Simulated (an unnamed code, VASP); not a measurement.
**NiO: VASP beside the unnamed code**

```
CELL_PARAMETERS angstrom
0.00000 2.09791 2.09791
2.09791 0.00000 2.09791
2.09791 2.09791 0.00000
ATOMIC_POSITIONS crystal
Ni 0.00000 0.00000 0.00000
O 0.50000 0.50000 0.50000
```

Alike in both runs: task single point; functional r2SCAN; k mesh 9 × 9 × 9; occupations fermi-dirac, width 0.1 eV; collinear spin; Hubbard terms Ni d U = 3.1 eV.

|  | VASP | unnamed code |
| --- | --- | --- |
| version | VASP 6.6.1 | unnamed code |
| potentials or method | VASP PAW PBE potentials, release 64 (Ni_sv_GW, O) | PAW, plane waves, scalar-relativistic |
| plane-wave cutoff (eV) | 770 | 500 |
| valence electrons in the cell | 24 | 24 |

VASP gave:

```
pressure (GPa)                                                : 0.3
net moment per atom (μB)                                      : 1.00
size of the moment on the site where the two differ most (μB) : 1.78
```

Problem. Which values does the unnamed code return?

Solution. Pressure (GPa): 1.5; net moment per atom (μB): 1.00; size of the moment on the site where the two differ most (μB): 1.73.

VASP's potentials were made for PBE, not for r2SCAN. Site moments also hang on the region over which each program counts them. The programs project onto different local orbitals, so the same U acts differently, and such runs can settle in different states. The unnamed code's warnings: stability check not made.

How long it took:

|  | VASP | unnamed code |
| --- | --- | --- |
| wall time | not given | 8.7 s |
| run on | 1 core | 2 threads |
| processor | Intel Xeon Platinum 8375C (Ice Lake) | Arm Neoverse V1 |
| launch command | `mpirun -np 1 vasp_std > vasp.out` | `dft run input.yaml --threads 2 --pin off --max-ram 5120MiB --backend cpu --events-out ev --progress --plain --runs-dir out` |

Each run was timed once on a shared host, so it is rough. A time includes anything else that the run computed. The unnamed code was a development build.
